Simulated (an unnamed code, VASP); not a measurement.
**Two plane-wave programs on BaTiO3**

Contents of INCAR:

```
SYSTEM = BaTiO3
ALGO = Normal ; EDIFF = 1E-6
ENCUT = 600 ; GGA = PS
GGA_COMPAT = .FALSE. ; ISIF = 2
ISMEAR = -1 ; KPAR = 4
LASPH = .TRUE. ; LCHARG = .FALSE.
LDAU = .TRUE. ; LDAUJ = 0 0 0
LDAUL = -1 2 -1 ; LDAUPRINT = 1
LDAUTYPE = 2 ; LDAUU = 0 1 0
LMAXMIX = 4 ; LREAL = .FALSE.
LWAVE = .FALSE. ; NBANDS = 51
NELM = 200 ; PREC = Accurate
SIGMA = 0.05
```

File KPOINTS:

```
k-points
0
G
  7 5 5
  0 0 0
```

The input POSCAR:

```
BaTiO3
1.0
    0.0000000000     -2.8370500000     -2.8458000000
   -3.9841000000      2.8370500000     -2.8458000000
    3.9841000000      2.8370500000     -2.8458000000
Ba Ti O
2 2 6
Direct
    0.0148275600      0.5234218200      0.4959489100
    0.9851724400      0.9765781800      0.0040510900
    0.4694877500      0.0034791500      0.4981254400
    0.5147122500      0.4886208500      0.9939745600
    0.4861290400      0.2541884600      0.2805196700
    0.5296709600      0.7537115400      0.7273803300
    0.4350219600      0.8166803800      0.2799618100
    0.5599580400      0.1896096200      0.7263281900
    0.0211442800      0.0015745600      0.5051000400
    0.9914357200      0.4959154400      0.9923899600
```

input.yaml

```yaml
crystal:
  lattice:
    - [0.0, -2.83705, -2.8458]
    - [-3.9841, 2.83705, -2.8458]
    - [3.9841, 2.83705, -2.8458]
  atoms:
    - { symbol: Ba, position: [0.01482756, 0.52342182, 0.49594891] }
    - { symbol: Ba, position: [0.98517244, 0.97657818, 0.00405109] }
    - { symbol: Ti, position: [0.46948775, 0.00347915, 0.49812544] }
    - { symbol: Ti, position: [0.51471225, 0.48862085, 0.99397456] }
    - { symbol: O, position: [0.48612904, 0.25418846, 0.28051967] }
    - { symbol: O, position: [0.52967096, 0.75371154, 0.72738033] }
    - { symbol: O, position: [0.43502196, 0.81668038, 0.27996181] }
    - { symbol: O, position: [0.55995804, 0.18960962, 0.72632819] }
    - { symbol: O, position: [0.02114428, 0.00157456, 0.50510004] }
    - { symbol: O, position: [0.99143572, 0.49591544, 0.99238996] }
hamiltonian:
  xc: pbesol
  pseudopotentials: { kind: paw }
  hubbard: { sites: [{ species: Ti, l: d, u_eff: 1.0 }] }
kpoints:
  mp_grid: { grid: [7, 5, 5] }
  band_path:
    path:
      - [[0.0, 0.0, 0.0], [-0.5036945225, -0.4984716603, -0.4984716603], [-0.5058407549, -0.4941592451, -0.4941592451], [-0.5, -0.5, -0.5], [-0.5, -0.5057592439, -0.4942407561]]
      - [[0.5, -0.4942407561, 0.4942407561], [0.5, 0.0, 0.0], [0.4984517099, -0.5027840755, -0.5027840755], [-0.4941592451, -0.5058407549, -0.5058407549]]
      - [[-0.4984517099, -0.4972159245, 0.5027840755], [-0.4963054775, -0.5015283397, 0.4984716603], [0.0, -0.5, 0.5], [0.0, 0.0, 0.0], [-0.5, -0.5, 0.0]]
      - [[0.0, -0.5, 0.0], [0.0, 0.0, 0.0]]
    npoints: 10
scf:
  occupations: { method: fermi_dirac, width: 0.05 }
  n_extra_bands: 25
output:
  forces: true
  stress: true
  eigenvalues: true
  fatbands: true
  write_density: true
  write_potential: true
  elf: true
  volumetric_format: npy
```

Alike in both runs: functional PBEsol; k mesh 7 × 5 × 5; occupations fermi-dirac, width 0.05 eV; no spin polarisation; Hubbard terms Ti d U = 1.0 eV.

|  | VASP | unnamed code |
| --- | --- | --- |
| version | VASP 6.6.1 | unnamed code |
| potentials or method | VASP PAW PBE potentials, release 64 (Ba_sv, Ti_sv, O) | unnamed-code PAW |
| plane-wave cutoff (eV) | 600 | 420 |
| valence electrons in the cell | 80 | 80 |
| task | single point | band structure |

```tsv
	VASP	unnamed code	unnamed code less VASP
gap on the k mesh at the Fermi level (eV)	0.60	0.66	+0.055
least direct gap on the mesh (eV)	0.77	0.80	+0.026
pressure (GPa)	13.8	11.5	-2.31
traceless stress, the component that is largest in VASP (GPa)	-10.34	-10.46	-0.113
rms of the force components (eV/Å)	3.154	3.104	-0.0499
```

VASP's potentials were made for PBE, not for PBEsol. The programs project onto different local orbitals, so the same U acts differently, and such runs can settle in different states. Atom by atom the forces differ by 0.087 eV/Å (rms over components).

Neither program's run includes spin-orbit coupling.

Run times:

|  | VASP | unnamed code |
| --- | --- | --- |
| wall time | not given | 74 s |
| run on | 4 cores (one MPI rank each) | 4 threads |
| processor | AMD EPYC 9R45 (Zen 5) | Arm Neoverse V1 |
| launch command | `mpirun -np 4 vasp_std > vasp.out` | `dft run input.yaml --threads 4 --pin off --max-ram 11264MiB --backend cpu --events-out ev --progress --plain --runs-dir out` |

Each run was timed once on a shared host, so it is rough. A run may also have computed things that aren't shown. The unnamed code was a development build. These times show the scale of the cost.
